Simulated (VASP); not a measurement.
# SnSe (Pm-3m) in VASP: notebook

Runs on SnSe. Level: PBEsol. Tasks: single point, relaxation of cell and atoms.

Everything below comes from runs of VASP 6.6.1. Logs are shortened: lines on timing, memory, paths and dates and some standing lists are left out, and cuts for length are marked.

## (1) The cell of the first run

Symmetry: Pm-3m, No. 221, cubic system. Conventional cell: a = 3.185 Å, b = 3.185 Å, c = 3.185 Å, α = 90.00°, β = 90.00°, γ = 90.00°. Sn (site symmetry m-3m) has 8 Se at 2.76 Å and 6 Sn at 3.19 Å within 3.6 Å. Se (site symmetry m-3m) has 8 Sn at 2.76 Å and 6 Se at 3.19 Å within 3.6 Å.

## (2) Single point, PBEsol

The input, INCAR:

```
SYSTEM = SnSe
PREC     = Accurate       ! precision mode
ENCUT    = 500            ! plane-wave cutoff, eV
EDIFF    = 1E-6           ! SCF threshold, eV
ISMEAR   = -1             ! smearing method
SIGMA    = 0.1            ! smearing width, eV
LREAL    = .False.        ! projectors in reciprocal space
LASPH    = .True.         ! aspherical terms in the spheres
NELM     = 120            ! most SCF steps
ALGO     = Normal         ! electronic algorithm
ISIF     = 2              ! what is computed and relaxed
LWAVE    = .False.        ! write WAVECAR
LCHARG   = .True.         ! write CHGCAR
GGA      = PS             ! functional
LELF     = .True.         ! ELF
LVHAR    = .True.       
NBANDS   = 17             ! bands
GGA_COMPAT= .False.
```

The input, KPOINTS:

```
Automatic mesh
0
Gamma
  14 14 14
  0 0 0
```

The input, POSCAR:

```
SnSe
1.0
    3.1854751906      0.0000000000      0.0000000000
    0.0000000000      3.1854751906      0.0000000000
    0.0000000000      0.0000000000      3.1854751906
Sn Se
1 1
Direct
    0.5000000000      0.5000000000      0.5000000000
    0.0000000000      0.0000000000      0.0000000000
```

Potentials or basis: VASP PAW PBE potentials, release 64 (Sn_d, Se).

Run with:

```
> cat potpaw_PBE.64/Sn_d/POTCAR potpaw_PBE.64/Se/POTCAR > POTCAR
> mpirun -np 1 vasp_std > vasp.out
```

OUTCAR:

```text
SYSTEM = SnSe
   PREC = Accurate
   ENCUT = 500
   EDIFF = 1E-6
   ISMEAR = -1
   LREAL = .False.
   LASPH = .True.
   NELM = 120
   ISIF = 2
   GGA = PS

 ion  position               nearest neighbor table
   1  0.500  0.500  0.500-   2 2.76   2 2.76   2 2.76   2 2.76   2 2.76   2 2.76   2 2.76   2 2.76

   2  0.000  0.000  0.000-   1 2.76   1 2.76   1 2.76   1 2.76   1 2.76   1 2.76   1 2.76   1 2.76

  LATTYP: Found a simple cubic cell.
 ALAT       =     3.1854751906

  Lattice vectors:

 A1 = (   3.1854751906,   0.0000000000,   0.0000000000)
 A2 = (   0.0000000000,   3.1854751906,   0.0000000000)
 A3 = (   0.0000000000,   0.0000000000,   3.1854751906)

Analysis of symmetry for initial positions (statically):
=====================================================================
 Subroutine PRICEL returns:
 Original cell was already a primitive cell.

 Routine SETGRP: Setting up the symmetry group for a
 simple cubic supercell.

 Subroutine GETGRP returns: Found 48 space group operations
 (whereof 48 operations were pure point group operations)
 out of a pool of 48 trial point group operations.

The static configuration has the point symmetry O_h .

Analysis of symmetry for dynamics (positions and initial velocities):
=====================================================================
 Subroutine PRICEL returns:
 Original cell was already a primitive cell.

 Routine SETGRP: Setting up the symmetry group for a
 simple cubic supercell.

 Subroutine GETGRP returns: Found 48 space group operations
 (whereof 48 operations were pure point group operations)
 out of a pool of 48 trial point group operations.

The dynamic configuration has the point symmetry O_h .

 Subroutine INISYM returns: Found 48 space group operations
 (whereof 48 operations are pure point group operations),
 and found     1 'primitive' translations

----------------------------------------------------------------------------------------

                                     Primitive cell

  volume of cell :      32.3238

  direct lattice vectors                    reciprocal lattice vectors
     3.185475191  0.000000000  0.000000000     0.313924906  0.000000000  0.000000000
     0.000000000  3.185475191  0.000000000     0.000000000  0.313924906  0.000000000
     0.000000000  0.000000000  3.185475191     0.000000000  0.000000000  0.313924906

  length of vectors
     3.185475191  3.185475191  3.185475191     0.313924906  0.313924906  0.313924906
[... 79 lines left out ...]
   ENCUT  =  500.0 eV  36.75 Ry    6.06 a.u.   5.81  5.81  5.81*2*pi/ulx,y,z
   NELM   =    120;   NELMIN=  2; NELMDL= -5     # of ELM steps
   EDIFF  = 0.1E-05   stopping-criterion for ELM
   LREAL  =      F    real-space projection
   EDIFFG = 0.1E-04   stopping-criterion for IOM
   NSW    =      0    number of steps for IOM
   IBRION =     -1    ionic relax: 0-MD 1-quasi-New 2-CG
   NFREE  =      0    steps in history (QN), initial steepest desc. (CG)
   ISIF   =      2    stress and relaxation
   ISYM   =      2    0-nonsym 1-usesym 2-fastsym
   POTIM  = 0.5000    time-step for ionic-motion
   TEBEG  =    0.0;   TEEND  =   0.0 temperature during run
   PSTRESS=    0.0 pullay stress
   NELECT =      20.0000    total number of electrons
   NUPDOWN=      -1.0000    fix difference up-down
   EMIN   =  10.00;   EMAX   =-10.00  energy-range for DOS
   EFERMI =   0.00;   METHOD = LEGACY
   ISMEAR =    -1;   SIGMA  =   0.10  broadening in eV -4-tet -1-fermi 0-gaus
   EFERMI_NEDOS =   21; number of points for ismear=-14 and -15
   IALGO  =     38    algorithm
   IMIX   =      4    mixing-type and parameters
     AMIX     =   0.40;   BMIX     =  1.00
     AMIX_MAG =   1.60;   BMIX_MAG =  1.00
  volume/ion in A,a.u.               =      16.16       109.07
  Fermi-wavevector in a.u.,A,eV,Ry     =   1.395010  2.636186 26.477651  1.946052
  Thomas-Fermi vector in A             =   2.518503
   LORBIT       =      0    0 simple, 1 ext, 2 COOP (PROOUT), +10 PAW based schemes
   GGA     = PS    functional components
   LHFCALC =     F    Hartree Fock is set to
   AEXX    =    0.0000 exact exchange contribution
   IVDW    =     0    specifies the selected vdW correction
   LEPSILON=     F    determine dielectric tensor
   LRPA    =     F    only Hartree local field effects (RPA)
 non-spin polarized calculation
  energy-cutoff  :      500.00
  volume of cell :       32.32
 maximum number of plane-waves:       840
 NGX is ok and might be reduce to    24

 number of electron      20.0000010 magnetization

 Free energy of the ion-electron system (eV)
  ---------------------------------------------------
  ext. energy  EPLUGINS =         0.00000000
  ---------------------------------------------------
  free energy    TOTEN  =        -6.97463738 eV

  energy without entropy =       -6.95434488  energy(sigma->0) =       -6.96449113

 E-fermi :  12.5401     XC(G=0): -12.4639

 val. band max:       12.5400813650   @ k =   0.4286   0.0000   0.0000
 cond. band min:      12.5862398967   @ k =   0.5000   0.3571   0.2143
 fundamental gap:      0.0461585317
 Fermi energy:        12.5400997365

 k-point     1 :       0.0000    0.0000    0.0000
  band No.  band energies     occupation
      1      -9.6706      2.00000
      2      -9.6706      2.00000
      3      -9.3773      2.00000
      4      -9.3773      2.00000
      5      -9.3773      2.00000
      6      -5.4631      2.00000
[... 457 lines left out ...]
      4      -9.4250      2.00000
      5      -9.4061      2.00000
      6      -3.2824      2.00000
[... 9 lines left out ...]
     16      23.9302      0.00000
     17      24.5625      0.00000

 [... further k-points ...]

------------------------ aborting loop because EDIFF is reached ----------------------------------------

  FORCE on cell =-STRESS in cart. coord.  units (eV):
  Direction    XX          YY          ZZ          XY          YZ          ZX
  --------------------------------------------------------------------------------------
  -------------------------------------------------------------------------------------
  Total       10.1698849     10.1698849     10.1698849     -0.0000000      0.0000000     -0.0000000
  in kB      504.0851889    504.0851889    504.0851889     -0.0000000      0.0000000     -0.0000000
  external PRESSURE =     504.0851889 kB  Pullay stress =       0.0000000 kB

 VOLUME and BASIS-vectors are now :
 -----------------------------------------------------------------------------
  energy-cutoff  :      500.00
  volume of cell :       32.32
      direct lattice vectors                 reciprocal lattice vectors
     3.185475191  0.000000000  0.000000000     0.313924906  0.000000000  0.000000000
     0.000000000  3.185475191  0.000000000     0.000000000  0.313924906  0.000000000
     0.000000000  0.000000000  3.185475191     0.000000000  0.000000000  0.313924906

 POSITION                                       TOTAL-FORCE (eV/Angst)
 -----------------------------------------------------------------------------------
      1.59274      1.59274      1.59274         0.000000      0.000000      0.000000
      0.00000      0.00000      0.00000         0.000000      0.000000      0.000000
 -----------------------------------------------------------------------------------
    total drift:                                0.000000      0.000000     -0.000000

  FREE ENERGIE OF THE ION-ELECTRON SYSTEM (eV)
  ---------------------------------------------------
  free  energy   TOTEN  =        -6.9746373771 eV

  energy  without entropy=       -6.9543448802  energy(sigma->0) =       -6.96449113
```

Wall time 26 s (1 thread of Intel Xeon Platinum 8259CL at 2.50GHz (Skylake/Cascade Lake), shared host); peak memory 0.18 GiB.

What came out:

```
Free energy            : -6.9746 eV
Pressure               : 50.4 GPa
Band gap on the k mesh : zero (bands 10 and 11 overlap by 4.52 eV)
```

Levels at points of the mesh, in eV from the Fermi level:
```
           k point  band 7  band 8  band 9  band 10  band 11  band 12  band 13  band 14
(0.00, 0.00, 0.00)   -4.45   -3.64   -3.64    -3.64     2.94     2.94     9.51     9.51
(0.50, 0.00, 0.00)  -11.92   -1.32   -1.32     0.35     2.17     3.16     3.16     4.63
(0.50, 0.50, 0.00)   -8.69   -8.69   -7.31    -0.71     5.28     5.28     6.73     6.94
(0.50, 0.50, 0.50)   -5.46   -5.46   -5.46    -3.65    -3.24    -3.24    -3.24    19.28
```

Caveat: the cell stands under pressure; the PAW data sets were made with another functional, which shifts forces and pressure a little; spin-orbit coupling is left out, which moves the levels of the heavy elements.

(Continued in part 2 of 2.)

The gap in the log of VASP goes by the Fermi energy; the results here count the filled bands.